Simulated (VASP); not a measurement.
Runs of VASP 6.6.1 on Si. The structure is that of space group Im-3m (No. 229), or close to it. The cells are those of the table. 

| task | cell | cutoff (eV) | gap on the mesh (eV) | pressure (GPa) |
| --- | --- | --- | --- | --- |
| electric field gradients | a = 2.616 Å, angles 109.5°, 1 atom | 520 | none | 6.4 |
| electric field gradients | a = 2.643 Å, angles 109.5°, 1 atom | 520 | none | 3.0 |
| electric field gradients | a = 2.670 Å, angles 109.5°, 1 atom | 520 | none | 0.0 |
| single point | a = 2.696 Å, angles 109.5°, 1 atom | 520 | none | -2.6 |
| electric field gradients | a = 2.696 Å, angles 109.5°, 1 atom | 520 | none | -2.6 |
| single point | a = 2.616 Å, angles 109.5°, 1 atom | 520 | none | 6.4 |
| relaxation of cell and atoms | relaxed from a = 2.436 Å, angles 109.5°, 1 atom | 600 | none | 0.0 |
| electric field gradients | a = 2.722 Å, angles 109.5°, 1 atom | 520 | none | (a) |

Alike in all rows: level PBE; potentials or basis VASP PAW PBE potentials, release 64 (Si); no spin polarisation; k mesh 18 × 18 × 18; smearing fermi-dirac 0.05 eV.

Question: Fill in the values left out.

Answer: (a) -4.8.

A gap of «none» marks levels without a gap at the run's occupations.

Time and hardware: 8 timed runs behind this took 20 to 49 s of wall time each (median 26 s), on one MPI rank of Intel Xeon 6975P-C. For example: PBE single point (2 runs), 20 to 24 s each; PBE cell relaxation, 49 s. Launch command: `mpirun -np 1 vasp_std > vasp.out`. The times give a sense of scale, and aren't a controlled comparison. The hosts were shared with other jobs, which can slow a run.
